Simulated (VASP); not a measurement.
Write the native input for VASP 6.6.1 that does the following.

| Item | Value |
| --- | --- |
| Task | relaxation of cell and atoms |
| Functional | PBE |
| Potentials or basis | VASP PAW PBE potentials, release 64 (As, Se) |
| Cutoff | 500 eV |
| k mesh | 5 × 5 × 6 |
| Occupations | gaussian, width 0.2 eV |
| Spin | no spin polarisation |
| Dipole correction | no |
| Further INCAR settings | ALGO = Normal; EDIFF = 1e-07; IBRION = 2; EDIFFG = -0.08; NSW = 36; ISIF = 3 |

The structure of As2Se lies in POSCAR:

```
As2Se
1.0
    4.7455437000      0.0000000000      0.0000000000
   -2.3727718500      4.1097614000      0.0000000000
    0.0000000000      0.0000000000      3.4225615600
As Se
2 1
Direct
    0.3333333300      0.6666666700      0.5000000000
    0.6666666700      0.3333333300      0.5000000000
    0.0000000000      0.0000000000      0.0000000000
```

The cell was generated, and may not be a known phase.

These files were run (other wordings do the same):

INCAR

```
SYSTEM = As2Se
  PREC = Accurate
  ENCUT = 500
  EDIFF = 1E-7
  ISMEAR = 0
  SIGMA = 0.2
  LREAL = .False.
  LASPH = .True.
  NELM = 120
  ALGO = Normal
  ISIF = 3
  LWAVE = .False.
  LCHARG = .False.
  GGA = PE
  IBRION = 2
  NSW = 36
  EDIFFG = -0.08
  GGA_COMPAT = .False.
  NELMIN = 4
```

KPOINTS

```
Automatic mesh
0
Gamma
  5 5 6
  0 0 0
```

Potentials or basis: VASP PAW PBE potentials, release 64 (As, Se).

Launch:

```bash
$ cat potpaw_PBE.64/As/POTCAR potpaw_PBE.64/Se/POTCAR > POTCAR
$ mpirun -np 1 vasp_std > vasp.out
```

It gave:

```json
{
  "Relaxed volume": "20.64 Å³/atom",
  "Relaxed cell": "a = 4.556 Å, b = 4.556 Å, c = 3.444 Å, α = 90.00°, β = 90.00°, γ = 120.00°",
  "Space group after relaxing (to 0.1 Å)": "P6/mmm (No. 191)",
  "Energy gained by relaxing": "39.8 meV/atom",
  "Ionic steps": "6",
  "Pressure after relaxing": "0.1 GPa",
  "Band gap on the k mesh": "zero (bands 8 and 9 overlap by 2.68 eV)"
}
```

Run time: 82 s on 1 thread of Intel(R) Xeon(R) Processor (Emerald Rapids) (shared host), peak memory 0.2 GiB.
